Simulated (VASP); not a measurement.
Crystal: MgMoH4.

```
Mg H Mo
1.0
     3.87264    0.00000    0.00000
     0.00000    3.87264    0.00000
     0.00000    0.00000    5.47674
Mg H Mo
1 4 1
Direct
  0.50000 0.50000 0.50000
  0.50000 0.00000 0.25000
  0.00000 0.50000 0.75000
  0.50000 0.00000 0.75000
  0.00000 0.50000 0.25000
  0.00000 0.00000 0.00000
```

```yaml
Program: VASP 6.6.1
Task: relaxation of cell and atoms
Functional: PBE
Potentials_or_basis: VASP PAW PBE potentials, release 64 (Mg, H, Mo_sv)
Cutoff: 600 eV
k_mesh: 4 × 4 × 4
Occupations: gaussian, width 0.1 eV
Spin: no spin polarisation
```

At the start: pressure -22.9 GPa; volume 13.69 Å³/atom.

How do energy, volume and symmetry change on relaxing?

Over 9 steps the energy falls by 759.7 meV/atom and the volume is 7.66 Å³/atom (-44.1 %); space group P4/mmm (No. 123, to 0.1 Å) before and after.

Step by step:
```
step  energy change (eV)  largest force (eV/Å)  pressure (GPa)  volume (Å³)
   1              0.0000                0.7465          -22.90        82.14
   2             -3.1368                0.7200          -21.16        61.00
   3             -4.4414                0.4293           -7.50        48.49
   4             -4.5042                0.1850            5.22        43.79
   5             -4.5265                0.2813            0.16        45.39
   6             -4.5243                0.2472            1.93        44.80
   7             -4.5442                0.1799            0.28        45.49
   8             -4.5530                0.0985           -1.66        46.41
   9             -4.5585                0.0127            0.03        45.94
```

Final structure:
```yaml
crystal:
  lattice:
    - [3.16381, 0.00000, 0.00000]
    - [0.00000, 3.16381, 0.00000]
    - [0.00000, 0.00000, 4.58970]
  atoms:
    - { symbol: Mg, position: [0.50000, 0.50000, 0.50000] }
    - { symbol: H, position: [0.50000, 0.00000, 0.22624] }
    - { symbol: H, position: [0.00000, 0.50000, 0.77376] }
    - { symbol: H, position: [0.50000, 0.00000, 0.77376] }
    - { symbol: H, position: [0.00000, 0.50000, 0.22624] }
    - { symbol: Mo, position: [0.00000, 0.00000, 0.00000] }
```

Caveat: the k points lie up to 0.50 Å⁻¹ apart in the final cell, too coarse for converged energies and pressures of a metal; the volume moved by over 15 % at a fixed basis, so the end points are rough.

Timing: the PBE cell relaxation behind this (6 atoms in its input) took 2 min of wall time on one MPI rank of Intel Xeon Platinum 8488C (Sapphire Rapids). The command was `mpirun -np 1 vasp_std > vasp.out`. The host was shared with other jobs.
